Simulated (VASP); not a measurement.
Input of a VASP 6.6.1 run:

File INCAR:

```
SYSTEM = SnTeSe
  ALGO = Normal
  DIPOL = 0.5 0.5 0.283
  EDIFF = 1E-6
  ENCUT = 400
  GGA = PE
  GGA_COMPAT = .False.
  IDIPOL = 3
  ISIF = 2
  ISMEAR = -1
  LASPH = .True.
  LCHARG = .False.
  LDIPOL = .True.
  LREAL = .False.
  LWAVE = .False.
  NBANDS = 20
  NELM = 120
  NELMDL = -8
  PREC = Accurate
  SIGMA = 0.001
```

The input KPOINTS:

```
k-points
0
Gamma
  6 6 1
  0 0 0
```

POSCAR

```
SnTeSe
1.0
    3.8601256034      0.0000000000      0.0000000000
   -1.9300628017      3.3429668344      0.0000000000
    0.0000000000      0.0000000000     31.8412825252
Sn Se Te
1 1 1
Direct
    0.3333333333      0.6666666667      0.2866978994
    0.6666666667      0.3333333333      0.3384561653
    0.6666666667      0.3333333333      0.2228017292
```

Potentials or basis: VASP PAW PBE potentials, release 64 (Sn_d, Se, Te).

The run is started by

```console
$ cat potpaw_PBE.64/Sn_d/POTCAR potpaw_PBE.64/Se/POTCAR potpaw_PBE.64/Te/POTCAR > POTCAR
$ mpirun -np 1 vasp_std > vasp.out
```

(1) Estimate the largest force.

(2) Predict the band gap on the k mesh.

Results:

(1) 0.496 eV/Å.

(2) zero (bands 13 and 14 overlap by 1.01 eV).

Caveat: spin-orbit coupling is left out, which moves the levels of the heavy elements.

The PBE single point behind this (3 atoms in its input) took 67 s of wall time on one MPI rank of Intel Xeon 8481C. The host was shared with other jobs.
